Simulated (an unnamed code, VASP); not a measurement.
## One calculation of WC, two programs

Contents of INCAR:

```
ALGO = Normal ; EDIFF = 1E-6
EDIFFG = -0.04 ; ENCUT = 600
GGA = PE ; IBRION = 2
ISIF = 3 ; ISMEAR = 0
LASPH = True ; LCHARG = False
LREAL = False ; LWAVE = False
NELM = 100 ; NSW = 90
PREC = Accurate ; SIGMA = 0.1
```

File KPOINTS:

```
k-points
0
Gamma
  4 4 4
```

The input POSCAR:

```
WC
1.0
    0.0000000000      3.4925890050      4.3211391570
    3.0759701608      0.0000000000      4.3211391570
    3.0759701608      3.4925890050      0.0000000000
W C
4 4
Direct
    0.1250000000      0.3750000000      0.1250000000
    0.6250000000      0.8750000000      0.6250000000
    0.3750000000      0.1250000000      0.3750000000
    0.8750000000      0.6250000000      0.8750000000
    0.2414196723      0.0085803277      0.9914196723
    0.0085803277      0.2414196723      0.7585803277
    0.9914196723      0.7585803277      0.2414196723
    0.7585803277      0.9914196723      0.0085803277
```

Input for the unnamed code:

```yaml
crystal:
  lattice:
    - [0.0, 3.492589005, 4.321139157]
    - [3.0759701608, 0.0, 4.321139157]
    - [3.0759701608, 3.492589005, 0.0]
  atoms:
    - { symbol: W, position: [0.125, 0.375, 0.125] }
    - { symbol: W, position: [0.625, 0.875, 0.625] }
    - { symbol: W, position: [0.375, 0.125, 0.375] }
    - { symbol: W, position: [0.875, 0.625, 0.875] }
    - { symbol: C, position: [0.2414196723, 0.0085803277, 0.9914196723] }
    - { symbol: C, position: [0.0085803277, 0.2414196723, 0.7585803277] }
    - { symbol: C, position: [0.9914196723, 0.7585803277, 0.2414196723] }
    - { symbol: C, position: [0.7585803277, 0.9914196723, 0.0085803277] }
basis:
  ecutwfc: 420
kpoints:
  mp_grid: { grid: [4, 4, 4] }
hamiltonian:
  xc: pbe
scf:
  occupations: { method: gaussian, width: 0.1 }
  lower_state_search: "off"
output:
  forces: true
  stress: true
  eigenvalues: true
relax:
  adjacent_minimum: "off"
  f_tol: 0.04
  max_steps: 70
  cell: { stress_tol: 0.4 }
```

Alike in both runs: task relaxation of cell and atoms; functional PBE; k mesh 4 × 4 × 4; occupations gaussian, width 0.1 eV; no spin polarisation.

|  | VASP | unnamed code |
| --- | --- | --- |
| version | VASP 6.6.1 | unnamed code |
| potentials or method | VASP PAW PBE potentials, release 64 (W_sv, C), cutoff 600 eV | scalar-relativistic, plane waves, PAW |
| valence electrons in the cell | 72 | 72 |

The unnamed code gave:

| Property | Result |
| --- | --- |
| gap on the k mesh at the Fermi level, each at its own relaxed structure (eV) | none |
| relaxed volume (Å³/atom) | 16.29 |
| relaxed cell length with the largest relative difference (Å) | 6.018 |

Q: What did VASP give for the same quantities?

A: gap on the k mesh at the Fermi level, each at its own relaxed structure (eV): none; relaxed volume (Å³/atom): 16.13; relaxed cell length with the largest relative difference (Å): 5.928.

A gap of «none» marks a metal or a gap that the smearing closes.

The k mesh is coarse, so the values compare programs but aren't converged. Neither program's run includes spin-orbit coupling. Noted on VASP's run: the volume moved by over 15 %.

Cost of the runs:

- unnamed code: 6.8 min of wall time on 1 thread (processor not recorded), started by `dft run input.yaml --threads 1 --pin off --max-ram 2560MiB --backend cpu --events-out ev --progress --plain --runs-dir out`.

Each time is that of a single run on a shared host, so it is rough. The unnamed code's time covers its whole relaxation, of 25 steps. The unnamed code was a development build. These times show the scale of the cost.
